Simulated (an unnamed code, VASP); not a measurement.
**Two plane-wave programs on Sc2GaS**

File INCAR:

```
SYSTEM = Sc2GaS
ALGO     = Normal         ! electronic algorithm
EDIFF    = 1E-6           ! SCF threshold, eV
ENCUT    = 520            ! plane-wave cutoff, eV
GGA      = PE             ! functional
ISIF     = 2              ! what is computed and relaxed
ISMEAR   = 0              ! smearing method
LASPH    = .TRUE.         ! aspherical terms in the spheres
LCHARG   = .FALSE.        ! write CHGCAR
LREAL    = .FALSE.        ! projectors in reciprocal space
LWAVE    = .FALSE.        ! write WAVECAR
NBANDS   = 28             ! bands
NELM     = 80             ! most SCF steps
PREC     = Accurate       ! precision mode
SIGMA    = 0.1            ! smearing width, eV
```

KPOINTS

```
k-points
0
G
  6 4 4
  0 0 0
```

File POSCAR:

```
Sc2GaS
1.0
    3.5598554500      0.0000000000      0.0000000000
    0.0000000000      3.0826537400      3.6671381100
    0.0000000000     -3.0826537400      3.6671381100
Sc Ga S
2 1 1
Direct
    0.0000000000      0.7036196300      0.2698361400
    0.0000000000      0.2698361400      0.7036196300
    0.0000000000      0.8059176300      0.8059176300
    0.0000000000      0.0540965400      0.0540965400
```

Input for the unnamed code:

```yaml
crystal:
  lattice:
    - [3.55985545, 0.0, 0.0]
    - [0.0, 3.08265374, 3.66713811]
    - [0.0, -3.08265374, 3.66713811]
  atoms:
    - { symbol: Sc, position: [0.0, 0.70361963, 0.26983614] }
    - { symbol: Sc, position: [0.0, 0.26983614, 0.70361963] }
    - { symbol: Ga, position: [0.0, 0.80591763, 0.80591763] }
    - { symbol: S, position: [0.0, 0.05409654, 0.05409654] }
basis:
  ecutwfc: 420
kpoints:
  mp_grid: { grid: [6, 4, 4] }
hamiltonian:
  xc: pbe
scf:
  occupations: { method: gaussian, width: 0.1 }
  lower_state_search: "off"
output:
  forces: true
  stress: true
  eigenvalues: true
```

Alike in both runs: task single point; functional PBE; k mesh 6 × 4 × 4; occupations gaussian, width 0.1 eV; no spin polarisation.

|  | VASP | unnamed code |
| --- | --- | --- |
| version | VASP 6.6.1 | unnamed code |
| potentials or method | VASP PAW PBE potentials, release 64 (Sc_sv, Ga_d, S), cutoff 520 eV | scalar-relativistic, plane waves, PAW |
| valence electrons in the cell | 41 | 41 |

|  | VASP | unnamed code | unnamed code less VASP |
| --- | --- | --- | --- |
| gap on the k mesh at the Fermi level (eV) | none | none | - |
| rms of the force components (eV/Å) | 11.507 | 11.337 | -0.1695 |

Atom by atom the forces differ by 0.206 eV/Å (rms over components). A gap of «none» marks a metal or a gap that the smearing closes.

Run times:

- unnamed code: 9 s of wall time on 1 thread of an Intel Xeon Platinum 8175M (Skylake/Cascade Lake), started by `dft run input.yaml --threads 1 --pin off --max-ram 2560MiB --backend cpu --events-out ev --progress --plain --runs-dir out`.

Each time is that of a single run on a host shared with other jobs, which can slow it. A time includes anything else that the run computed. The unnamed code was a development build.
